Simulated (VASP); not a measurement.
# MgSnO2 (I4/mmm) in VASP: single point with PBE

Aim: the single point of MgSnO2 with PBE.

Everything below comes from runs of VASP 6.6.1. Logs are shortened: lines on timing, memory, paths and dates and some standing lists are left out, and cuts for length are marked.

## Step 1: The cell of the first run

The structure is tetragonal, space group I4/mmm (No. 139). Conventional cell: a = 4.392 Å, b = 4.392 Å, c = 7.339 Å, α = 90.00°, β = 90.00°, γ = 90.00°. Within 2.9 Å of Mg (site symmetry 4/mmm) lie 4 O at 2.20 Å. Sn (site symmetry 4/mmm) has 4 O at 2.20 Å within 2.9 Å. O (site symmetry mmm) has 2 Mg at 2.20 Å and 2 Sn at 2.20 Å within 2.9 Å.

The cell was generated, and may not be a known phase.

## Step 2: Single point, PBE

INCAR reads:

```
ALGO = Normal ; EDIFF = 1E-6
ENCUT = 600 ; GGA = PE
GGA_COMPAT = False ; ISIF = 2
ISMEAR = 0 ; LASPH = True
LCHARG = False ; LREAL = False
LWAVE = False ; NBANDS = 22
NELM = 120 ; PREC = Accurate
SIGMA = 0.15
```

KPOINTS reads:

```
k-points
0
Gamma
  4 4 4
```

POSCAR reads:

```
MgSnO2
1.0
   -2.1957713599      2.1957713599      3.6694008275
    2.1957713599     -2.1957713599      3.6694008275
    2.1957713599      2.1957713599     -3.6694008275
Mg Sn O
1 1 2
Direct
    0.0000000000      0.0000000000      0.0000000000
    0.5000000000      0.5000000000      0.0000000000
    0.5000000000      0.0000000000      0.5000000000
    0.0000000000      0.5000000000      0.5000000000
```

Potentials or basis: VASP PAW PBE potentials, release 64 (Mg, Sn_d, O).

On the command line:

```bash
$ cat potpaw_PBE.64/Mg/POTCAR potpaw_PBE.64/Sn_d/POTCAR potpaw_PBE.64/O/POTCAR > POTCAR
$ mpirun -np 1 vasp_std > vasp.out
```

OUTCAR:

```text
EDIFF = 1E-6
   ENCUT = 600
   GGA = PE
   ISIF = 2
   ISMEAR = 0
   LASPH = True
   LREAL = False
   NELM = 120
   PREC = Accurate

 ion  position               nearest neighbor table
   1  0.000  0.000  0.000-   3 2.20   4 2.20   4 2.20   3 2.20   2 3.11   2 3.11   2 3.11   2 3.11
                             2 3.67   2 3.67
   2  0.500  0.500  0.000-   3 2.20   4 2.20   3 2.20   4 2.20   1 3.11   1 3.11   1 3.11   1 3.11
                             1 3.67   1 3.67
   3  0.500  0.000  0.500-   1 2.20   2 2.20   2 2.20   1 2.20
   4  0.000  0.500  0.500-   1 2.20   2 2.20   1 2.20   2 2.20

  LATTYP: Found a body centered tetragonal cell.
 ALAT       =     4.3915427198
 C/A-ratio  =     1.6711215450

  Lattice vectors:

 A1 = (  -2.1957713599,   2.1957713599,   3.6694008275)
 A2 = (   2.1957713599,  -2.1957713599,   3.6694008275)
 A3 = (   2.1957713599,   2.1957713599,  -3.6694008275)

Analysis of symmetry for initial positions (statically):
=====================================================================
 Subroutine PRICEL returns:
 Original cell was already a primitive cell.

 Routine SETGRP: Setting up the symmetry group for a
 body centered tetragonal supercell.

 Subroutine GETGRP returns: Found 16 space group operations
 (whereof 16 operations were pure point group operations)
 out of a pool of 16 trial point group operations.

The static configuration has the point symmetry D_4h.

Analysis of symmetry for dynamics (positions and initial velocities):
=====================================================================
 Subroutine PRICEL returns:
 Original cell was already a primitive cell.

 Routine SETGRP: Setting up the symmetry group for a
 body centered tetragonal supercell.

 Subroutine GETGRP returns: Found 16 space group operations
 (whereof 16 operations were pure point group operations)
 out of a pool of 16 trial point group operations.

The dynamic configuration has the point symmetry D_4h.

 Subroutine INISYM returns: Found 16 space group operations
 (whereof 16 operations are pure point group operations),
 and found     1 'primitive' translations

----------------------------------------------------------------------------------------

                                     Primitive cell

  volume of cell :      70.7668

  direct lattice vectors                    reciprocal lattice vectors
    -2.195771360  2.195771360  3.669400828     0.000000000  0.227710412  0.136262028
     2.195771360 -2.195771360  3.669400828     0.227710412  0.000000000  0.136262028
     2.195771360  2.195771360 -3.669400828     0.227710412  0.227710412  0.000000000

  length of vectors
     4.807008026  4.807008026  4.807008026     0.265366486  0.265366486  0.322031152

  position of ions in fractional coordinates (direct lattice)
     0.000000000  0.000000000  0.000000000
     0.500000000  0.500000000  0.000000000
     0.500000000  0.000000000  0.500000000
     0.000000000  0.500000000  0.500000000

  ion indices of the primitive-cell ions
   primitive index   ion index
                 1           1
                 2           2
                 3           3
                 4           4

----------------------------------------------------------------------------------------

 KPOINTS: k-points

Automatic generation of k-mesh.
 Grid dimensions read from file:
 generate k-points for:    4    4    4

 Generating k-lattice:

  Cartesian coordinates                     Fractional coordinates (reciprocal lattice)
     0.000000000  0.056927603  0.034065507     0.250000000 -0.000000000  0.000000000
     0.056927603  0.000000000  0.034065507    -0.000000000  0.250000000  0.000000000
     0.056927603  0.056927603  0.000000000     0.000000000  0.000000000  0.250000000

  Length of vectors
     0.066341622  0.066341622  0.080507788

  Shift w.r.t. Gamma in fractional coordinates (k-lattice)
     0.000000000  0.000000000  0.000000000

 Subroutine IBZKPT returns following result:
 ===========================================

 Found     13 irreducible k-points:

 Following reciprocal coordinates:
            Coordinates               Weight
  0.000000  0.000000  0.000000      1.000000
  0.250000 -0.000000  0.000000      8.000000
  0.500000 -0.000000  0.000000      4.000000
  0.250000  0.250000  0.000000      8.000000
  0.500000  0.250000  0.000000     16.000000
 -0.250000  0.250000  0.000000      4.000000
  0.500000  0.500000  0.000000      2.000000
  0.250000  0.250000  0.250000      2.000000
 -0.250000  0.250000  0.250000      4.000000
  0.500000  0.500000  0.250000      4.000000
 -0.250000  0.500000  0.250000      8.000000
 -0.250000 -0.250000  0.250000      2.000000
  0.500000  0.500000  0.500000      1.000000
   k-points           NKPTS =     13   k-points in BZ     NKDIM =     13   number of bands    NBANDS=     22
   number of dos      NEDOS =    301   number of ions     NIONS =      4
   total plane-waves  NPLWV =  64000
   dimension x,y,z NGX =    40 NGY =   40 NGZ =   40
   dimension x,y,z NGXF=    80 NGYF=   80 NGZF=   80
   ions per type =               1   1   2
   NGX,Y,Z   is equivalent  to a cutoff of  13.83, 13.83, 13.83 a.u.
   NGXF,Y,Z  is equivalent  to a cutoff of  27.67, 27.67, 27.67 a.u.
 SYSTEM =  unknown system
   PREC   = accura    normal or accurate (medium, high low for compatibility)
   ISTART =      0    job   : 0-new  1-cont  2-samecut
   ICHARG =      2    charge: 1-file 2-atom 10-const
   ISPIN  =      1    spin polarized calculation?
   LNONCOLLINEAR =      F non collinear calculations
   LSORBIT =      F    spin-orbit coupling
   LASPH  =      T    aspherical Exc in radial PAW
   ENCUT  =  600.0 eV  44.10 Ry    6.64 a.u.   9.60  9.60  9.60*2*pi/ulx,y,z
   NELM   =    120;   NELMIN=  2; NELMDL= -5     # of ELM steps
   EDIFF  = 0.1E-05   stopping-criterion for ELM
   LREAL  =      F    real-space projection
   EDIFFG = 0.1E-04   stopping-criterion for IOM
   NSW    =      0    number of steps for IOM
   IBRION =     -1    ionic relax: 0-MD 1-quasi-New 2-CG
   NFREE  =      0    steps in history (QN), initial steepest desc. (CG)
   ISIF   =      2    stress and relaxation
   ISYM   =      2    0-nonsym 1-usesym 2-fastsym
   POTIM  = 0.5000    time-step for ionic-motion
   TEBEG  =    0.0;   TEEND  =   0.0 temperature during run
   PSTRESS=    0.0 pullay stress
   NELECT =      28.0000    total number of electrons
   NUPDOWN=      -1.0000    fix difference up-down
   EMIN   =  10.00;   EMAX   =-10.00  energy-range for DOS
   EFERMI =   0.00;   METHOD = LEGACY
   ISMEAR =     0;   SIGMA  =   0.15  broadening in eV -4-tet -1-fermi 0-gaus
   EFERMI_NEDOS =   21; number of points for ismear=-14 and -15
   IALGO  =     38    algorithm
   IMIX   =      4    mixing-type and parameters
     AMIX     =   0.40;   BMIX     =  1.00
     AMIX_MAG =   1.60;   BMIX_MAG =  1.00
  volume/ion in A,a.u.               =      17.69       119.39
  Fermi-wavevector in a.u.,A,eV,Ry     =   1.201852  2.271171 19.652917  1.444449
  Thomas-Fermi vector in A             =   2.337650
   LORBIT       =      0    0 simple, 1 ext, 2 COOP (PROOUT), +10 PAW based schemes
   GGA     = PE    functional components
   LHFCALC =     F    Hartree Fock is set to
   AEXX    =    0.0000 exact exchange contribution
   IVDW    =     0    specifies the selected vdW correction
   LEPSILON=     F    determine dielectric tensor
   LRPA    =     F    only Hartree local field effects (RPA)
 non-spin polarized calculation
 Gauss-broadening in eV      SIGMA  =   0.15
  energy-cutoff  :      600.00
  volume of cell :       70.77
 maximum number of plane-waves:      2380
 NGX is ok and might be reduce to    40

 number of electron      28.0000005 magnetization

 Free energy of the ion-electron system (eV)
  ---------------------------------------------------
  ext. energy  EPLUGINS =         0.00000000
  ---------------------------------------------------
  free energy    TOTEN  =       -20.37546049 eV

  energy without entropy =      -20.33447674  energy(sigma->0) =      -20.35496861

 E-fermi :   4.7211     XC(G=0):  -9.1739

 val. band max:        4.6903837160   @ k =   0.5000   0.2500   0.0000
 cond. band min:       4.7514475510   @ k =   0.5000   0.2500   0.0000
 fundamental gap:      0.0610638350
 Fermi energy:         4.7211370238

 k-point     1 :       0.0000    0.0000    0.0000
  band No.  band energies     occupation
      1     -17.4043      2.00000
      2     -17.2507      2.00000
      3     -16.9861      2.00000
      4     -16.9861      2.00000
      5     -16.9358      2.00000
      6     -14.4106      2.00000
[... 14 lines left out ...]
     21      12.5297      0.00000
     22      12.9214      0.00000

 k-point     2 :       0.2500   -0.0000    0.0000
  band No.  band energies     occupation
      1     -17.3500      2.00000
      2     -17.1759      2.00000
      3     -16.9889      2.00000
      4     -16.9850      2.00000
      5     -16.9398      2.00000
      6     -14.3128      2.00000
[... 14 lines left out ...]
     21      12.8366      0.00000
     22      13.8489      0.00000

 k-point     3 :       0.5000   -0.0000    0.0000
  band No.  band energies     occupation
      1     -17.3297      2.00000
      2     -17.0548      2.00000
      3     -16.9917      2.00000
      4     -16.9840      2.00000
      5     -16.9438      2.00000
      6     -14.1104      2.00000
[... 14 lines left out ...]
     21      12.4335      0.00000
     22      14.2385      0.00000
[... 201 lines left out ...]
 k-point    12 :      -0.2500   -0.2500    0.2500
  band No.  band energies     occupation
      1     -17.4079      2.00000
      2     -17.2539      2.00000
      3     -16.9842      2.00000
      4     -16.9842      2.00000
      5     -16.9352      2.00000
      6     -14.3542      2.00000
[... 14 lines left out ...]
     21      13.8760      0.00000
     22      13.8760      0.00000

 k-point    13 :       0.5000    0.5000    0.5000
  band No.  band energies     occupation
      1     -17.4115      2.00000
      2     -17.2572      2.00000
      3     -16.9823      2.00000
      4     -16.9823      2.00000
      5     -16.9346      2.00000
      6     -14.2965      2.00000
[... 14 lines left out ...]
     21      14.3150      0.00000
     22      15.8669      0.00000

------------------------ aborting loop because EDIFF is reached ----------------------------------------

  FORCE on cell =-STRESS in cart. coord.  units (eV):
  Direction    XX          YY          ZZ          XY          YZ          ZX
  --------------------------------------------------------------------------------------
  -------------------------------------------------------------------------------------
  Total       -0.0784049     -0.0784049      0.0673817      0.0000000      0.0000000      0.0000000
  in kB       -1.7751062     -1.7751062      1.5255385      0.0000000      0.0000000      0.0000000
  external PRESSURE =      -0.6748913 kB  Pullay stress =       0.0000000 kB

 VOLUME and BASIS-vectors are now :
 -----------------------------------------------------------------------------
  energy-cutoff  :      600.00
  volume of cell :       70.77
      direct lattice vectors                 reciprocal lattice vectors
    -2.195771360  2.195771360  3.669400828     0.000000000  0.227710412  0.136262028
     2.195771360 -2.195771360  3.669400828     0.227710412  0.000000000  0.136262028
     2.195771360  2.195771360 -3.669400828     0.227710412  0.227710412  0.000000000

 POSITION                                       TOTAL-FORCE (eV/Angst)
 -----------------------------------------------------------------------------------
      0.00000      0.00000      0.00000         0.000000     -0.000000     -0.000000
      0.00000      0.00000      3.66940        -0.000000      0.000000      0.000000
      0.00000      2.19577      0.00000         0.000000      0.000000     -0.000000
      2.19577      0.00000      0.00000         0.000000     -0.000000      0.000000
 -----------------------------------------------------------------------------------
    total drift:                               -0.000000     -0.000000      0.000000

  FREE ENERGIE OF THE ION-ELECTRON SYSTEM (eV)
  ---------------------------------------------------
  free  energy   TOTEN  =       -20.3754604876 eV

  energy  without entropy=      -20.3344767351  energy(sigma->0) =      -20.35496861
```

Wall time 39 s (1 thread of Intel Xeon 8481C, shared host); peak memory 0.25 GiB.

What came out:

```yaml
Free_energy: -20.3755 eV
Pressure: -0.1 GPa
Band_gap_on_the_k_mesh: 0.06 eV
```

Caveat: semilocal functionals underestimate gaps, and a narrow one can read as zero; spin-orbit coupling is left out, which moves the levels of the heavy elements. A k mesh can miss the band edges.
